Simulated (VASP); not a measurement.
# VN2 (Ibam) in VASP: further runs

VN2 is run at these levels: PBE; tasks: single point.

All numbers are computed with VASP 6.6.1; they aren't measurements. Logs are shortened: lines on timing, memory, paths and dates and some standing lists are left out, and cuts for length are marked.

### 1 The cell of the first run

It takes space group Ibam (No. 72, orthorhombic). Conventional cell: a = 4.221 Å, b = 4.393 Å, c = 4.968 Å, α = 90.00°, β = 90.00°, γ = 90.00°. V (site symmetry 222) has 8 N at 2.11 to 2.16 Å and 2 V at 2.48 Å within 2.8 Å. N (site symmetry m) has 1 N at 1.38 Å within 1.8 Å.

### 2 Single point, PBE (strain -0.0200 x Voigt [1, -1, 0, 0, 0, 0])

INCAR reads:

```
  PREC = Accurate
  ENCUT = 520
  EDIFF = 1E-6
  ISMEAR = 0
  SIGMA = 0.15
  LREAL = F
  LASPH = T
  NELM = 60
  ALGO = Normal
  ISIF = 2
  LWAVE = F
  LCHARG = F
  GGA = PE
  NBANDS = 32
```

KPOINTS reads:

```
regular mesh
0
Gamma
  16 16 16
```

POSCAR reads:

```
VN2
1.0
   -2.1102820098      2.1964159694      2.4842410747
    2.1102820098     -2.1964159694      2.4842410747
    2.1102820098      2.1964159694     -2.4842410747
V N
2 4
Direct
    0.2500000000      0.2500000000      0.0000000000
    0.7500000000      0.7500000000      0.0000000000
    0.1135731475      0.6135731475      0.7271462950
    0.6135731475      0.8864268525      0.5000000000
    0.8864268525      0.3864268525      0.2728537050
    0.3864268525      0.1135731475      0.5000000000
```

Potentials or basis: VASP PAW PBE potentials, release 64 (V_sv, N).

Run with:

```bash
cat potpaw_PBE.64/V_sv/POTCAR potpaw_PBE.64/N/POTCAR > POTCAR
mpirun -np 1 vasp_std > vasp.out
```

OUTCAR:

```text
PREC = Accurate
   ENCUT = 520
   EDIFF = 1E-6
   ISMEAR = 0
   LREAL = F
   LASPH = T
   NELM = 60
   ISIF = 2
   GGA = PE

 ion  position               nearest neighbor table
   1  0.250  0.250  0.000-   4 2.11   5 2.11   6 2.11   3 2.11   4 2.16   3 2.16   5 2.16   6 2.16
                             2 2.48   2 2.48
   2  0.750  0.750  0.000-   5 2.11   3 2.11   4 2.11   6 2.11   6 2.16   4 2.16   5 2.16   3 2.16
                             1 2.48   1 2.48
   3  0.114  0.614  0.727-   5 1.38   2 2.11   1 2.11   2 2.16   1 2.16
   4  0.614  0.886  0.500-   6 1.38   2 2.11   1 2.11   1 2.16   2 2.16
   5  0.886  0.386  0.273-   3 1.38   1 2.11   2 2.11   2 2.16   1 2.16
   6  0.386  0.114  0.500-   4 1.38   1 2.11   2 2.11   2 2.16   1 2.16

  LATTYP: Found a body centered orthorhombic cell.
 ALAT       =     4.2205640196
 B/A-ratio  =     1.0408163265
 C/A-ratio  =     1.1772080998

  Lattice vectors:

 A1 = (  -2.1102820098,   2.1964159694,   2.4842410747)
 A2 = (   2.1102820098,  -2.1964159694,   2.4842410747)
 A3 = (   2.1102820098,   2.1964159694,  -2.4842410747)

Analysis of symmetry for initial positions (statically):
=====================================================================
 Subroutine PRICEL returns:
 Original cell was already a primitive cell.

 Routine SETGRP: Setting up the symmetry group for a
 body centered orthorhombic supercell.

 Subroutine GETGRP returns: Found  8 space group operations
 (whereof  4 operations were pure point group operations)
 out of a pool of  8 trial point group operations.

The static configuration has the point symmetry C_2h.
 The point group associated with its full space group is D_2h.

Analysis of symmetry for dynamics (positions and initial velocities):
=====================================================================
 Subroutine PRICEL returns:
 Original cell was already a primitive cell.

 Routine SETGRP: Setting up the symmetry group for a
 body centered orthorhombic supercell.

 Subroutine GETGRP returns: Found  8 space group operations
 (whereof  4 operations were pure point group operations)
 out of a pool of  8 trial point group operations.

The dynamic configuration has the point symmetry C_2h.
 The point group associated with its full space group is D_2h.

 Subroutine INISYM returns: Found  8 space group operations
 (whereof  4 operations are pure point group operations),
 and found     1 'primitive' translations

----------------------------------------------------------------------------------------

                                     Primitive cell

  volume of cell :      46.0584

  direct lattice vectors                    reciprocal lattice vectors
    -2.110282010  2.196415969  2.484241075     0.000000000  0.227643583  0.201268711
     2.110282010 -2.196415969  2.484241075     0.236935157  0.000000000  0.201268711
     2.110282010  2.196415969 -2.484241075     0.236935157  0.227643583  0.000000000

  length of vectors
     3.930519939  3.930519939  3.930519939     0.303859663  0.310881590  0.328572472

  position of ions in fractional coordinates (direct lattice)
     0.250000000  0.250000000  0.000000000
     0.750000000  0.750000000  0.000000000
     0.113573147  0.613573147  0.727146295
     0.613573147  0.886426853  0.500000000
     0.886426853  0.386426853  0.272853705
     0.386426853  0.113573147  0.500000000

  ion indices of the primitive-cell ions
   primitive index   ion index
                 1           1
                 2           2
                 3           3
                 4           4
                 5           5
                 6           6

----------------------------------------------------------------------------------------

 KPOINTS: regular mesh

Automatic generation of k-mesh.
 Grid dimensions read from file:
 generate k-points for:   16   16   16

 Generating k-lattice:

  Cartesian coordinates                     Fractional coordinates (reciprocal lattice)
     0.000000000  0.014227724  0.012579294     0.062500000  0.000000000  0.000000000
     0.014808447  0.000000000  0.012579294     0.000000000  0.062500000 -0.000000000
     0.014808447  0.014227724  0.000000000     0.000000000 -0.000000000  0.062500000

  Length of vectors
     0.018991229  0.019430099  0.020535780

  Shift w.r.t. Gamma in fractional coordinates (k-lattice)
     0.000000000  0.000000000  0.000000000

 Subroutine IBZKPT returns following result:
 ===========================================

 Found    621 irreducible k-points:

 Following reciprocal coordinates:
            Coordinates               Weight
  0.000000  0.000000  0.000000      1.000000
  0.062500 -0.000000  0.000000      4.000000
  0.125000 -0.000000  0.000000      4.000000
  0.187500 -0.000000  0.000000      4.000000
  0.250000 -0.000000  0.000000      4.000000
  0.312500 -0.000000  0.000000      4.000000
[... 16 lines left out ...]
 -0.187500  0.062500 -0.000000      8.000000
 -0.125000  0.062500 -0.000000      8.000000
 [... further k-points ...]
   k-points           NKPTS =    621   k-points in BZ     NKDIM =    621   number of bands    NBANDS=     32
   number of dos      NEDOS =    301   number of ions     NIONS =      6
   total plane-waves  NPLWV =  27000
   dimension x,y,z NGX =    30 NGY =   30 NGZ =   30
   dimension x,y,z NGXF=    60 NGYF=   60 NGZF=   60
   ions per type =               2   4
   NGX,Y,Z   is equivalent  to a cutoff of  12.69, 12.69, 12.69 a.u.
   NGXF,Y,Z  is equivalent  to a cutoff of  25.38, 25.38, 25.38 a.u.
 SYSTEM =  unknown system
   PREC   = accura    normal or accurate (medium, high low for compatibility)
   ISTART =      0    job   : 0-new  1-cont  2-samecut
   ICHARG =      2    charge: 1-file 2-atom 10-const
   ISPIN  =      1    spin polarized calculation?
   LNONCOLLINEAR =      F non collinear calculations
   LSORBIT =      F    spin-orbit coupling
   LASPH  =      T    aspherical Exc in radial PAW
   ENCUT  =  520.0 eV  38.22 Ry    6.18 a.u.   7.31  7.31  7.31*2*pi/ulx,y,z
   NELM   =     60;   NELMIN=  2; NELMDL= -5     # of ELM steps
   EDIFF  = 0.1E-05   stopping-criterion for ELM
   LREAL  =      F    real-space projection
   EDIFFG = 0.1E-04   stopping-criterion for IOM
   NSW    =      0    number of steps for IOM
   IBRION =     -1    ionic relax: 0-MD 1-quasi-New 2-CG
   NFREE  =      0    steps in history (QN), initial steepest desc. (CG)
   ISIF   =      2    stress and relaxation
   ISYM   =      2    0-nonsym 1-usesym 2-fastsym
   POTIM  = 0.5000    time-step for ionic-motion
   TEBEG  =    0.0;   TEEND  =   0.0 temperature during run
   PSTRESS=    0.0 pullay stress
   NELECT =      46.0000    total number of electrons
   NUPDOWN=      -1.0000    fix difference up-down
   EMIN   =  10.00;   EMAX   =-10.00  energy-range for DOS
   EFERMI =   0.00;   METHOD = LEGACY
   ISMEAR =     0;   SIGMA  =   0.15  broadening in eV -4-tet -1-fermi 0-gaus
   EFERMI_NEDOS =   21; number of points for ismear=-14 and -15
   IALGO  =     38    algorithm
   IMIX   =      4    mixing-type and parameters
     AMIX     =   0.40;   BMIX     =  1.00
     AMIX_MAG =   1.60;   BMIX_MAG =  1.00
  volume/ion in A,a.u.               =       7.68        51.80
  Fermi-wavevector in a.u.,A,eV,Ry     =   1.636406  3.092360 36.434033  2.677826
  Thomas-Fermi vector in A             =   2.727718
   LORBIT       =      0    0 simple, 1 ext, 2 COOP (PROOUT), +10 PAW based schemes
   GGA     = PE    functional components
   LHFCALC =     F    Hartree Fock is set to
   AEXX    =    0.0000 exact exchange contribution
   IVDW    =     0    specifies the selected vdW correction
   LEPSILON=     F    determine dielectric tensor
   LRPA    =     F    only Hartree local field effects (RPA)
 non-spin polarized calculation
 Gauss-broadening in eV      SIGMA  =   0.15
  energy-cutoff  :      520.00
  volume of cell :       46.06
 maximum number of plane-waves:      1255
 NGX is ok and might be reduce to    30

 number of electron      46.0000001 magnetization

 Free energy of the ion-electron system (eV)
  ---------------------------------------------------
  ext. energy  EPLUGINS =         0.00000000
  ---------------------------------------------------
  free energy    TOTEN  =       -53.30790888 eV

  energy without entropy =      -53.28037605  energy(sigma->0) =      -53.29414247

 E-fermi :  11.4580     XC(G=0): -13.6648

 val. band max:       11.4578389069   @ k =   0.3125  -0.3125   0.3125
 cond. band min:      11.4591369078   @ k =   0.4375  -0.3750   0.3750
 fundamental gap:      0.0012980009
 Fermi energy:        11.4579728493

 k-point     1 :       0.0000    0.0000    0.0000
  band No.  band energies     occupation
      1     -54.1400      2.00000
      2     -53.9752      2.00000
      3     -28.2350      2.00000
      4     -28.0194      2.00000
      5     -28.0052      2.00000
      6     -27.9626      2.00000
[... 24 lines left out ...]
     31      13.8626      0.00000
     32      15.9397      0.00000

 k-point     2 :       0.0625   -0.0000    0.0000
  band No.  band energies     occupation
      1     -54.1384      2.00000
      2     -53.9767      2.00000
      3     -28.2273      2.00000
      4     -28.0197      2.00000
      5     -28.0060      2.00000
      6     -27.9628      2.00000
[... 24 lines left out ...]
     31      13.8893      0.00000
     32      15.8748      0.00000

 k-point     3 :       0.1250   -0.0000    0.0000
  band No.  band energies     occupation
      1     -54.1336      2.00000
      2     -53.9814      2.00000
      3     -28.2045      2.00000
      4     -28.0206      2.00000
      5     -28.0081      2.00000
      6     -27.9636      2.00000
[... 24 lines left out ...]
     31      13.9651      0.00000
     32      15.6865      0.00000

 k-point     4 :       0.1875   -0.0000    0.0000
  band No.  band energies     occupation
      1     -54.1259      2.00000
      2     -53.9889      2.00000
      3     -28.1673      2.00000
      4     -28.0218      2.00000
      5     -28.0112      2.00000
      6     -27.9646      2.00000
[... 654 lines left out ...]
     31      14.2603      0.00000
     32      15.1193      0.00000

 k-point    23 :      -0.1875    0.0625   -0.0000
  band No.  band energies     occupation
      1     -54.1320      2.00000
      2     -53.9827      2.00000
      3     -28.2083      2.00000
      4     -28.0205      2.00000
      5     -28.0152      2.00000
      6     -27.9694      2.00000
[... 24 lines left out ...]
     31      14.0843      0.00000
     32      15.4481      0.00000

 k-point    24 :      -0.1250    0.0625   -0.0000
  band No.  band energies     occupation
      1     -54.1373      2.00000
      2     -53.9777      2.00000
      3     -28.2299      2.00000
      4     -28.0157      2.00000
      5     -28.0141      2.00000
      6     -27.9674      2.00000
[... 24 lines left out ...]
     31      13.9397      0.00000
     32      15.7028      0.00000

 [... further k-points ...]
[... 5 lines left out ...]
  --------------------------------------------------------------------------------------
  -------------------------------------------------------------------------------------
  Total        2.9604119     -2.3153278      0.3707675     -0.0000000      0.0000000      0.0000000
  in kB      102.9802412    -80.5404878     12.8974386     -0.0000000      0.0000000      0.0000000
  external PRESSURE =      11.7790640 kB  Pullay stress =       0.0000000 kB

 VOLUME and BASIS-vectors are now :
 -----------------------------------------------------------------------------
  energy-cutoff  :      520.00
  volume of cell :       46.06
      direct lattice vectors                 reciprocal lattice vectors
    -2.110282010  2.196415969  2.484241075     0.000000000  0.227643583  0.201268711
     2.110282010 -2.196415969  2.484241075     0.236935157  0.000000000  0.201268711
     2.110282010  2.196415969 -2.484241075     0.236935157  0.227643583  0.000000000

 POSITION                                       TOTAL-FORCE (eV/Angst)
 -----------------------------------------------------------------------------------
      0.00000      0.00000      1.24212         0.000000      0.000000      0.000000
      0.00000      0.00000      3.72636         0.000000      0.000000     -0.000000
      2.58962      0.49891      0.00000         0.196396     -0.143024      0.000000
      1.63094      0.49891      2.48424        -0.196396     -0.143024      0.000000
     -0.47934      1.69751      2.48424        -0.196396      0.143024     -0.000000
      0.47934      1.69751      0.00000         0.196396      0.143024     -0.000000
 -----------------------------------------------------------------------------------
    total drift:                                0.000000     -0.000000      0.000000

  FREE ENERGIE OF THE ION-ELECTRON SYSTEM (eV)
  ---------------------------------------------------
  free  energy   TOTEN  =       -53.3079088825 eV

  energy  without entropy=      -53.2803760519  energy(sigma->0) =      -53.29414247
```

It took 25 min on 1 thread of Intel Xeon Platinum 8259CL at 2.50GHz (Skylake/Cascade Lake), shared host; peak memory 0.73 GiB.

Results:

```yaml
Free_energy: -53.3079 eV
Pressure: 1.2 GPa
Largest_force: 0.243 eV/Å
Band_gap_on_the_k_mesh: zero (bands 23 and 24 overlap by 0.44 eV)
```

Forces on the atoms (eV/Å):
```
V    0.000  0.000  0.000
V    0.000  0.000  0.000
N    0.196 -0.143  0.000
N   -0.196 -0.143  0.000
N   -0.196  0.143  0.000
N    0.196  0.143  0.000
```

Stress tensor (GPa, compression positive):
```
10.30  0.00  0.00
 0.00 -8.05  0.00
 0.00  0.00  1.29
```

Caveat: the cell differs from its parent crystal (strain -0.0200 x Voigt [1, -1, 0, 0, 0, 0]); the stress differs along the axes, from -8 to 10 GPa; the run has no spin polarisation.

### 3 Single point, PBE (strain +0.0150 x Voigt [1, -1, 0, 0, 0, 0])

INCAR reads:

```
SYSTEM = VN2
PREC     = Accurate       ! precision mode
ENCUT    = 520            ! plane-wave cutoff, eV
EDIFF    = 1E-6           ! SCF threshold, eV
ISMEAR   = 0              ! smearing method
SIGMA    = 0.15           ! smearing width, eV
LREAL    = .FALSE.        ! projectors in reciprocal space
LASPH    = .TRUE.         ! aspherical terms in the spheres
NELM     = 100            ! most SCF steps
ALGO     = Normal         ! electronic algorithm
ISIF     = 2              ! what is computed and relaxed
LWAVE    = .FALSE.        ! write WAVECAR
LCHARG   = .FALSE.        ! write CHGCAR
GGA      = PE             ! functional
NBANDS   = 32             ! bands
```

KPOINTS reads:

```
regular mesh
0
G
  16 16 16
  0 0 0
```

Edit POSCAR of step 2 so:

```diff
@@ -2,5 +2,5 @@
 1.0
-   -2.1102820098      2.1964159694      2.4842410747
-    2.1102820098     -2.1964159694      2.4842410747
-    2.1102820098      2.1964159694     -2.4842410747
+   -2.1856492244      2.1210487548      2.4842410747
+    2.1856492244     -2.1210487548      2.4842410747
+    2.1856492244      2.1210487548     -2.4842410747
 V N
```

Potentials or basis: VASP PAW PBE potentials, release 64 (V_sv, N).

Run with:

```bash
cat potpaw_PBE.64/V_sv/POTCAR potpaw_PBE.64/N/POTCAR > POTCAR
mpirun -np 1 vasp_std > vasp.out
```

OUTCAR:

```text
SYSTEM = VN2
   PREC = Accurate
   ENCUT = 520
   EDIFF = 1E-6
   ISMEAR = 0
   LREAL = .FALSE.
   LASPH = .TRUE.
   NELM = 100
   ISIF = 2
   GGA = PE

 ion  position               nearest neighbor table
   1  0.250  0.250  0.000-   5 2.12   3 2.12   6 2.12   4 2.12   4 2.15   6 2.15   3 2.15   5 2.15
                             2 2.48   2 2.48
   2  0.750  0.750  0.000-   6 2.12   5 2.12   4 2.12   3 2.12   5 2.15   3 2.15   6 2.15   4 2.15
                             1 2.48   1 2.48
   3  0.114  0.614  0.727-   5 1.38   1 2.12   2 2.12   2 2.15   1 2.15
   4  0.614  0.886  0.500-   6 1.38   2 2.12   1 2.12   2 2.15   1 2.15
   5  0.886  0.386  0.273-   3 1.38   2 2.12   1 2.12   2 2.15   1 2.15
[... 1053 lines left out ...]
  Total       -1.7139086      2.2481270      0.3020761      0.0000000      0.0000000      0.0000000
  in kB      -59.6092129     78.1891643     10.5061122      0.0000000      0.0000000      0.0000000
  external PRESSURE =       9.6953545 kB  Pullay stress =       0.0000000 kB

 VOLUME and BASIS-vectors are now :
 -----------------------------------------------------------------------------
  energy-cutoff  :      520.00
  volume of cell :       46.07
      direct lattice vectors                 reciprocal lattice vectors
    -2.185649224  2.121048755  2.484241075     0.000000000  0.235732441  0.201268711
     2.185649224 -2.121048755  2.484241075     0.228764979  0.000000000  0.201268711
     2.185649224  2.121048755 -2.484241075     0.228764979  0.235732441  0.000000000

 POSITION                                       TOTAL-FORCE (eV/Angst)
 -----------------------------------------------------------------------------------
      0.00000      0.00000      1.24212         0.000000     -0.000000     -0.000000
      0.00000      0.00000      3.72636         0.000000     -0.000000     -0.000000
      2.68211      0.48179      0.00000        -0.097802      0.157367     -0.000000
      1.68919      0.48179      2.48424         0.097802      0.157367      0.000000
     -0.49646      1.63926      2.48424         0.097802     -0.157367      0.000000
      0.49646      1.63926      0.00000        -0.097802     -0.157367     -0.000000
 -----------------------------------------------------------------------------------
    total drift:                                0.000000     -0.000000      0.000000

  FREE ENERGIE OF THE ION-ELECTRON SYSTEM (eV)
  ---------------------------------------------------
  free  energy   TOTEN  =       -53.3310653530 eV

  energy  without entropy=      -53.3035523322  energy(sigma->0) =      -53.31730884
```

OSZICAR:

```text
N       E                     dE             d eps       ncg     rms          rms(c)
DAV:   1     0.576098136283E+03    0.57610E+03   -0.26363E+04 39872   0.163E+03
DAV:   2    -0.223669866958E+02   -0.59847E+03   -0.55623E+03 44376   0.514E+02
DAV:   3    -0.647831790859E+02   -0.42416E+02   -0.41285E+02 44344   0.143E+02
DAV:   4    -0.657286967048E+02   -0.94552E+00   -0.93944E+00 50816   0.201E+01
DAV:   5    -0.657453715967E+02   -0.16675E-01   -0.16664E-01 45632   0.243E+00    0.414E+01
DAV:   6    -0.608543729793E+02    0.48910E+01   -0.85018E+01 47592   0.766E+01    0.274E+01
DAV:   7    -0.543810082662E+02    0.64734E+01   -0.38117E+01 42928   0.656E+01    0.173E+01
DAV:   8    -0.533605946137E+02    0.10204E+01   -0.37315E+00 40632   0.171E+01    0.427E+00
DAV:   9    -0.533416554195E+02    0.18939E-01   -0.29748E-01 50256   0.460E+00    0.122E+00
DAV:  10    -0.533307951105E+02    0.10860E-01   -0.52528E-02 41280   0.230E+00    0.533E-01
DAV:  11    -0.533323995130E+02   -0.16044E-02   -0.40099E-03 40872   0.666E-01    0.443E-01
DAV:  12    -0.533311755287E+02    0.12240E-02   -0.38007E-03 42312   0.702E-01    0.107E-01
DAV:  13    -0.533310866052E+02    0.88923E-04   -0.25016E-04 40000   0.138E-01    0.409E-02
DAV:  14    -0.533310655210E+02    0.21084E-04   -0.46693E-05 47160   0.538E-02    0.645E-03
DAV:  15    -0.533310653530E+02    0.16800E-06   -0.39679E-06 35824   0.163E-02
   1 F= -.53331065E+02 E0= -.53317309E+02  d E =-.275130E-01
```

stdout:

```text
POSCAR found type information on POSCAR V N
 POSCAR found :  2 types and       6 ions
 scaLAPACK will be used
 LDA part: xc-table for (Slater+PW92), standard interpolation
 POSCAR, INCAR and KPOINTS ok, starting setup
 FFT: planning ... GRIDC
 FFT: planning ... GRID_SOFT
 FFT: planning ... GRID
 WAVECAR not read
 entering main loop
```

Wall time 26 min (1 thread of Intel Xeon Platinum 8259CL at 2.50GHz (Skylake/Cascade Lake), shared host); peak memory 0.73 GiB.

What came out:

* Free energy: -53.3311 eV
* Pressure: 1.0 GPa
* Largest force: 0.185 eV/Å
* Band gap on the k mesh: zero (bands 23 and 24 overlap by 0.44 eV)

Forces in eV/Å, atoms in the order of the input:
```
V    0.000  0.000  0.000
V    0.000  0.000  0.000
N   -0.098  0.157  0.000
N    0.098  0.157  0.000
N    0.098 -0.157  0.000
N   -0.098 -0.157  0.000
```

Stress tensor (GPa, compression positive):
```
-5.96  0.00  0.00
 0.00  7.82  0.00
 0.00  0.00  1.05
```

Caveat: the cell differs from its parent crystal (strain +0.0150 x Voigt [1, -1, 0, 0, 0, 0]); the stress differs along the axes, from -6 to 8 GPa; the run has no spin polarisation.

(Part 1 of 2 ends here.)
